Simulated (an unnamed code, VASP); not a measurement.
SnTe in VASP and in the unnamed code

INCAR

```
  ALGO = Normal
  EDIFF = 1E-6
  ENCUT = 520
  GGA = CA
  ISIF = 2
  ISMEAR = 0
  LASPH = True
  LCHARG = False
  LREAL = False
  LWAVE = False
  NBANDS = 17
  NELM = 60
  PREC = Accurate
  SIGMA = 0.15
```

Contents of KPOINTS:

```
k-points
0
Gamma
  12 12 12
```

The input POSCAR:

```
SnTe
1.0
    4.4904050000      0.0000000000      0.0000000000
    0.0000000000      3.9047000000      0.0000000000
    0.0000000000      0.0000000000      3.9047000000
Sn Te
1 1
Direct
    0.0000000000      0.0000000000      0.0000000000
    0.5000000000      0.5000000000      0.5000000000
```

Input for the unnamed code:

```yaml
crystal:
  lattice:
    - [4.490405, 0.0, 0.0]
    - [0.0, 3.9047, 0.0]
    - [0.0, 0.0, 3.9047]
  atoms:
    - { symbol: Sn, position: [0.0, 0.0, 0.0] }
    - { symbol: Te, position: [0.5, 0.5, 0.5] }
basis:
  ecutwfc: 420
kpoints:
  mp_grid: { grid: [12, 12, 12] }
hamiltonian:
  xc: lda
scf:
  occupations: { method: gaussian, width: 0.15 }
output:
  forces: true
  stress: true
  eigenvalues: true
```

Change from the starting cell: strain +0.1500 x Voigt [1, 0, 0, 0, 0, 0], atoms carried along.

Alike in both runs: task single point; functional LDA; k mesh 12 × 12 × 12; occupations gaussian, width 0.15 eV; no spin polarisation.

```csv
,VASP,unnamed code
version,VASP 6.6.1,unnamed code
potentials or method,"VASP PAW LDA potentials, release 64 (Sn_d, Te)","scalar-relativistic, plane waves, PAW"
plane-wave cutoff (eV),520,420
valence electrons in the cell,20,30
```

```csv
,VASP,unnamed code,unnamed code less VASP
gap on the k mesh at the Fermi level (eV),none,none,-
pressure (GPa),-7.5,-7.4,+0.02
"traceless stress, the component that is largest in VASP (GPa)",-2.56,-2.56,-0.001
```

LDA's correlation is that of Perdew and Zunger in VASP and of Perdew and Wang (1992) in the unnamed code. A gap of «none» marks a metal or a gap that the smearing closes. VASP's potentials hold 20 valence electrons a cell and the unnamed code's 30, so a difference there can come from the potentials and not from the codes.

Neither program's run includes spin-orbit coupling.
